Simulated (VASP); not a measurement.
# Sn2C3 (P321) in VASP: single point with PBE

Aim: the single point of Sn2C3 with PBE.

All numbers are computed with VASP 6.6.1; they aren't measurements. Logs are shortened: lines on timing, memory, paths and dates and some standing lists are left out, and cuts for length are marked.

### Step 1. The cell of the first run

The structure is trigonal, space group P321 (No. 150). Conventional cell: a = 4.355 Å, b = 4.355 Å, c = 5.071 Å, α = 90.00°, β = 90.00°, γ = 120.00°. Sn (site symmetry 3) has 6 C at 2.32 to 3.01 Å within 3.1 Å. Within 1.9 Å of C (site symmetry 2) lie 2 C at 1.46 Å.

The cell was generated, and may not be a known phase.

### Step 2. Single point, PBE

INCAR reads:

```
PREC = Accurate
ENCUT = 600
EDIFF = 1E-6
ISMEAR = 0
SIGMA = 0.2
LREAL = False
LASPH = True
NELM = 120
ALGO = Normal
ISIF = 2
LWAVE = False
LCHARG = False
GGA = PE
NBANDS = 28
GGA_COMPAT = False
```

KPOINTS reads:

```
regular mesh
0
Gamma
  5 5 3
```

POSCAR reads:

```
Sn2C3
1.0
    4.3549652099      0.0000000000      0.0000000000
   -2.1774826050      3.7715105044      0.0000000000
    0.0000000000      0.0000000000      5.0705956515
Sn C
2 3
Direct
    0.3333333333      0.6666666667      0.2816964260
    0.6666666667      0.3333333333      0.7183035740
    0.1935994677      0.1935994677      0.0000000000
    0.8064005323      0.0000000000      0.0000000000
    0.0000000000      0.8064005323      0.0000000000
```

Potentials or basis: VASP PAW PBE potentials, release 64 (Sn_d, C).

Run with:

```sh
$ cat potpaw_PBE.64/Sn_d/POTCAR potpaw_PBE.64/C/POTCAR > POTCAR
$ mpirun -np 1 vasp_std > vasp.out
```

OUTCAR:

```text
PREC = Accurate
   ENCUT = 600
   EDIFF = 1E-6
   ISMEAR = 0
   LREAL = False
   LASPH = True
   NELM = 120
   ISIF = 2
   GGA = PE

 ion  position               nearest neighbor table
   1  0.333  0.667  0.282-   5 2.32   4 2.32   3 2.32   2 3.35   2 3.35   2 3.35
   2  0.667  0.333  0.718-   4 2.32   5 2.32   3 2.32   1 3.35   1 3.35   1 3.35
   3  0.194  0.194  0.000-   4 1.46   5 1.46   2 2.32   1 2.32
   4  0.806  0.000  0.000-   3 1.46   5 1.46   2 2.32   1 2.32
   5  0.000  0.806  0.000-   4 1.46   3 1.46   1 2.32   2 2.32

  LATTYP: Found a hexagonal cell.
 ALAT       =     4.3549652099
 C/A-ratio  =     1.1643251799

  Lattice vectors:

 A1 = (   4.3549652099,   0.0000000000,   0.0000000000)
 A2 = (  -2.1774826050,   3.7715105044,   0.0000000000)
 A3 = (   0.0000000000,   0.0000000000,   5.0705956515)

Analysis of symmetry for initial positions (statically):
=====================================================================
 Subroutine PRICEL returns:
 Original cell was already a primitive cell.

 Routine SETGRP: Setting up the symmetry group for a
 hexagonal supercell.

 Subroutine GETGRP returns: Found  6 space group operations
 (whereof  6 operations were pure point group operations)
 out of a pool of 24 trial point group operations.

The static configuration has the point symmetry D_3 .

Analysis of symmetry for dynamics (positions and initial velocities):
=====================================================================
 Subroutine PRICEL returns:
 Original cell was already a primitive cell.

 Routine SETGRP: Setting up the symmetry group for a
 hexagonal supercell.

 Subroutine GETGRP returns: Found  6 space group operations
 (whereof  6 operations were pure point group operations)
 out of a pool of 24 trial point group operations.

The dynamic configuration has the point symmetry D_3 .

 Subroutine INISYM returns: Found  6 space group operations
 (whereof  6 operations are pure point group operations),
 and found     1 'primitive' translations

----------------------------------------------------------------------------------------

                                     Primitive cell

  volume of cell :      83.2835

  direct lattice vectors                    reciprocal lattice vectors
     4.354965210  0.000000000  0.000000000     0.229622959  0.132572877  0.000000000
    -2.177482605  3.771510504  0.000000000     0.000000000  0.265145755  0.000000000
     0.000000000  0.000000000  5.070595651     0.000000000  0.000000000  0.197215489

  length of vectors
     4.354965210  4.354965210  5.070595651     0.265145755  0.265145755  0.197215489

  position of ions in fractional coordinates (direct lattice)
     0.333333333  0.666666667  0.281696426
     0.666666667  0.333333333  0.718303574
     0.193599468  0.193599468  0.000000000
     0.806400532  0.000000000  0.000000000
     0.000000000  0.806400532  0.000000000

  ion indices of the primitive-cell ions
   primitive index   ion index
                 1           1
                 2           2
                 3           3
                 4           4
                 5           5

----------------------------------------------------------------------------------------

 KPOINTS: regular mesh

Automatic generation of k-mesh.
 Grid dimensions read from file:
 generate k-points for:    5    5    3

 Generating k-lattice:

  Cartesian coordinates                     Fractional coordinates (reciprocal lattice)
     0.045924592  0.026514575  0.000000000     0.200000000  0.000000000  0.000000000
     0.000000000  0.053029151  0.000000000     0.000000000  0.200000000  0.000000000
     0.000000000  0.000000000  0.065738496     0.000000000  0.000000000  0.333333333

  Length of vectors
     0.053029151  0.053029151  0.065738496

  Shift w.r.t. Gamma in fractional coordinates (k-lattice)
     0.000000000  0.000000000  0.000000000

 Subroutine IBZKPT returns following result:
 ===========================================

 Found     12 irreducible k-points:

 Following reciprocal coordinates:
            Coordinates               Weight
  0.000000  0.000000  0.000000      1.000000
  0.200000  0.000000  0.000000      6.000000
  0.400000  0.000000  0.000000      6.000000
  0.200000  0.200000  0.000000      6.000000
  0.400000  0.200000  0.000000      6.000000
  0.000000  0.000000  0.333333      2.000000
  0.200000  0.000000  0.333333      6.000000
  0.000000  0.200000  0.333333      6.000000
  0.400000  0.000000  0.333333      6.000000
  0.000000  0.400000  0.333333      6.000000
  0.200000  0.200000  0.333333     12.000000
  0.400000  0.200000  0.333333     12.000000
   k-points           NKPTS =     12   k-points in BZ     NKDIM =     12   number of bands    NBANDS=     28
   number of dos      NEDOS =    301   number of ions     NIONS =      5
   total plane-waves  NPLWV =  54432
   dimension x,y,z NGX =    36 NGY =   36 NGZ =   42
   dimension x,y,z NGXF=    72 NGYF=   72 NGZF=   84
   ions per type =               2   3
   NGX,Y,Z   is equivalent  to a cutoff of  13.74, 13.74, 13.77 a.u.
   NGXF,Y,Z  is equivalent  to a cutoff of  27.49, 27.49, 27.54 a.u.
 SYSTEM =  unknown system
   PREC   = accura    normal or accurate (medium, high low for compatibility)
   ISTART =      0    job   : 0-new  1-cont  2-samecut
   ICHARG =      2    charge: 1-file 2-atom 10-const
   ISPIN  =      1    spin polarized calculation?
   LNONCOLLINEAR =      F non collinear calculations
   LSORBIT =      F    spin-orbit coupling
   LASPH  =      T    aspherical Exc in radial PAW
   ENCUT  =  600.0 eV  44.10 Ry    6.64 a.u.   8.70  8.70 10.13*2*pi/ulx,y,z
   NELM   =    120;   NELMIN=  2; NELMDL= -5     # of ELM steps
   EDIFF  = 0.1E-05   stopping-criterion for ELM
   LREAL  =      F    real-space projection
   EDIFFG = 0.1E-04   stopping-criterion for IOM
   NSW    =      0    number of steps for IOM
   IBRION =     -1    ionic relax: 0-MD 1-quasi-New 2-CG
   NFREE  =      0    steps in history (QN), initial steepest desc. (CG)
   ISIF   =      2    stress and relaxation
   ISYM   =      2    0-nonsym 1-usesym 2-fastsym
   POTIM  = 0.5000    time-step for ionic-motion
   TEBEG  =    0.0;   TEEND  =   0.0 temperature during run
   PSTRESS=    0.0 pullay stress
   NELECT =      40.0000    total number of electrons
   NUPDOWN=      -1.0000    fix difference up-down
   EMIN   =  10.00;   EMAX   =-10.00  energy-range for DOS
   EFERMI =   0.00;   METHOD = LEGACY
   ISMEAR =     0;   SIGMA  =   0.20  broadening in eV -4-tet -1-fermi 0-gaus
   EFERMI_NEDOS =   21; number of points for ismear=-14 and -15
   IALGO  =     38    algorithm
   IMIX   =      4    mixing-type and parameters
     AMIX     =   0.40;   BMIX     =  1.00
     AMIX_MAG =   1.60;   BMIX_MAG =  1.00
  volume/ion in A,a.u.               =      16.66       112.40
  Fermi-wavevector in a.u.,A,eV,Ry     =   1.282060  2.422743 22.363610  1.643679
  Thomas-Fermi vector in A             =   2.414394
   LORBIT       =      0    0 simple, 1 ext, 2 COOP (PROOUT), +10 PAW based schemes
   GGA     = PE    functional components
   LHFCALC =     F    Hartree Fock is set to
   AEXX    =    0.0000 exact exchange contribution
   IVDW    =     0    specifies the selected vdW correction
   LEPSILON=     F    determine dielectric tensor
   LRPA    =     F    only Hartree local field effects (RPA)
 non-spin polarized calculation
 Gauss-broadening in eV      SIGMA  =   0.20
  energy-cutoff  :      600.00
  volume of cell :       83.28
 maximum number of plane-waves:      2782
 NGX is ok and might be reduce to    36
   NGX = 17   NGY = 17   NGZ = 21

 number of electron      39.9999992 magnetization

 Free energy of the ion-electron system (eV)
  ---------------------------------------------------
  ext. energy  EPLUGINS =         0.00000000
  ---------------------------------------------------
  free energy    TOTEN  =       -29.47256930 eV

  energy without entropy =      -29.42881703  energy(sigma->0) =      -29.45069316

 E-fermi :   6.5761     XC(G=0): -10.1650

 val. band max:        6.5729951992   @ k =   0.4000   0.2000   0.3333
 cond. band min:       6.6367560278   @ k =   0.4000   0.0000   0.0000
 fundamental gap:      0.0637608286
 Fermi energy:         6.5760578873

 k-point     1 :       0.0000    0.0000    0.0000
  band No.  band energies     occupation
      1     -14.9662      2.00000
      2     -14.9662      2.00000
      3     -14.9066      2.00000
      4     -14.9066      2.00000
      5     -14.8865      2.00000
      6     -14.8732      2.00000
[... 20 lines left out ...]
     27      11.5031      0.00000
     28      12.6919      0.00000

 k-point     2 :       0.2000    0.0000    0.0000
  band No.  band energies     occupation
      1     -14.9738      2.00000
      2     -14.9697      2.00000
      3     -14.9125      2.00000
      4     -14.8988      2.00000
      5     -14.8881      2.00000
      6     -14.8766      2.00000
[... 20 lines left out ...]
     27      12.8670      0.00000
     28      13.6774      0.00000

 k-point     3 :       0.4000    0.0000    0.0000
  band No.  band energies     occupation
      1     -14.9943      2.00000
      2     -14.9819      2.00000
      3     -14.9118      2.00000
      4     -14.8998      2.00000
      5     -14.8827      2.00000
      6     -14.8764      2.00000
[... 20 lines left out ...]
     27      13.6493      0.00000
     28      14.4280      0.00000

 k-point     4 :       0.2000    0.2000    0.0000
  band No.  band energies     occupation
      1     -15.0082      2.00000
      2     -14.9543      2.00000
      3     -14.9142      2.00000
      4     -14.8980      2.00000
      5     -14.8886      2.00000
      6     -14.8765      2.00000
[... 20 lines left out ...]
     27      12.8976      0.00000
     28      13.6585      0.00000

 k-point     5 :       0.4000    0.2000    0.0000
  band No.  band energies     occupation
      1     -15.0303      2.00000
      2     -14.9449      2.00000
      3     -14.9082      2.00000
      4     -14.9036      2.00000
      5     -14.8877      2.00000
      6     -14.8774      2.00000
[... 20 lines left out ...]
     27      13.3386      0.00000
     28      14.1764      0.00000

 k-point     6 :       0.0000    0.0000    0.3333
  band No.  band energies     occupation
      1     -14.9848      2.00000
      2     -14.9755      2.00000
      3     -14.9069      2.00000
      4     -14.9040      2.00000
      5     -14.8794      2.00000
      6     -14.8755      2.00000
[... 20 lines left out ...]
     27      13.2389      0.00000
     28      13.5132      0.00000

 k-point     7 :       0.2000    0.0000    0.3333
  band No.  band energies     occupation
      1     -14.9835      2.00000
      2     -14.9684      2.00000
      3     -14.9085      2.00000
      4     -14.9011      2.00000
      5     -14.8911      2.00000
      6     -14.8710      2.00000
[... 20 lines left out ...]
     27      13.5347      0.00000
     28      14.1749      0.00000

 k-point     8 :       0.0000    0.2000    0.3333
  band No.  band energies     occupation
      1     -14.9949      2.00000
      2     -14.9642      2.00000
      3     -14.9029      2.00000
      4     -14.8994      2.00000
      5     -14.8858      2.00000
      6     -14.8746      2.00000
[... 20 lines left out ...]
     27      13.0682      0.00000
     28      13.4804      0.00000

 k-point     9 :       0.4000    0.0000    0.3333
  band No.  band energies     occupation
      1     -14.9709      2.00000
      2     -14.9616      2.00000
      3     -14.9365      2.00000
      4     -14.9037      2.00000
      5     -14.8764      2.00000
      6     -14.8722      2.00000
[... 20 lines left out ...]
     27      13.5281      0.00000
     28      14.3742      0.00000

 k-point    10 :       0.0000    0.4000    0.3333
  band No.  band energies     occupation
      1     -14.9963      2.00000
      2     -14.9577      2.00000
      3     -14.9067      2.00000
      4     -14.8909      2.00000
      5     -14.8874      2.00000
      6     -14.8843      2.00000
[... 20 lines left out ...]
     27      12.6253      0.00000
     28      13.4966      0.00000

 k-point    11 :       0.2000    0.2000    0.3333
  band No.  band energies     occupation
      1     -14.9925      2.00000
      2     -14.9515      2.00000
      3     -14.9142      2.00000
      4     -14.9001      2.00000
      5     -14.8866      2.00000
      6     -14.8747      2.00000
[... 20 lines left out ...]
     27      13.4004      0.00000
     28      13.7806      0.00000

 k-point    12 :       0.4000    0.2000    0.3333
  band No.  band energies     occupation
      1     -14.9916      2.00000
      2     -14.9419      2.00000
      3     -14.9214      2.00000
      4     -14.8947      2.00000
      5     -14.8902      2.00000
      6     -14.8796      2.00000
[... 20 lines left out ...]
     27      13.6959      0.00000
     28      14.3383      0.00000

------------------------ aborting loop because EDIFF is reached ----------------------------------------

  FORCE on cell =-STRESS in cart. coord.  units (eV):
  Direction    XX          YY          ZZ          XY          YZ          ZX
  --------------------------------------------------------------------------------------
  -------------------------------------------------------------------------------------
  Total        0.4245587      0.4245587     -0.1925018     -0.0000000      0.0000000     -0.0000000
  in kB        8.1675032      8.1675032     -3.7032782     -0.0000000      0.0000000     -0.0000000
  external PRESSURE =       4.2105761 kB  Pullay stress =       0.0000000 kB

 VOLUME and BASIS-vectors are now :
 -----------------------------------------------------------------------------
  energy-cutoff  :      600.00
  volume of cell :       83.28
      direct lattice vectors                 reciprocal lattice vectors
     4.354965210  0.000000000  0.000000000     0.229622959  0.132572877  0.000000000
    -2.177482605  3.771510504  0.000000000     0.000000000  0.265145755  0.000000000
     0.000000000  0.000000000  5.070595651     0.000000000  0.000000000  0.197215489

 POSITION                                       TOTAL-FORCE (eV/Angst)
 -----------------------------------------------------------------------------------
     -0.00000      2.51434      1.42837        -0.000000      0.000000      0.004775
      2.17748      1.25717      3.64223        -0.000000     -0.000000     -0.004775
      0.42156      0.73016      0.00000         0.042104      0.072926      0.000000
      3.51185      0.00000      0.00000        -0.084208      0.000000     -0.000000
     -1.75592      3.04135      0.00000         0.042104     -0.072926      0.000000
 -----------------------------------------------------------------------------------
    total drift:                                0.000000      0.000000     -0.000000

  FREE ENERGIE OF THE ION-ELECTRON SYSTEM (eV)
  ---------------------------------------------------
  free  energy   TOTEN  =       -29.4725692976 eV

  energy  without entropy=      -29.4288170254  energy(sigma->0) =      -29.45069316
```

It took 22 s on 1 thread of Intel Xeon 8481C, shared host; peak memory 0.23 GiB.

Results:

* Free energy: -29.4726 eV
* Pressure: 0.4 GPa
* Largest force: 0.084 eV/Å
* Band gap on the k mesh: zero (bands 20 and 21 overlap by 1.66 eV)

Forces on the atoms (eV/Å):
```
Sn   0.000  0.000  0.005
Sn   0.000  0.000 -0.005
C    0.042  0.073  0.000
C   -0.084  0.000  0.000
C    0.042 -0.073  0.000
```

Caveat: the k points lie up to 0.41 Å⁻¹ apart, too coarse for converged energies and pressures of a metal; spin-orbit coupling is left out, which moves the levels of the heavy elements.

The gap in the log of VASP goes by the Fermi energy; the results here count the filled bands.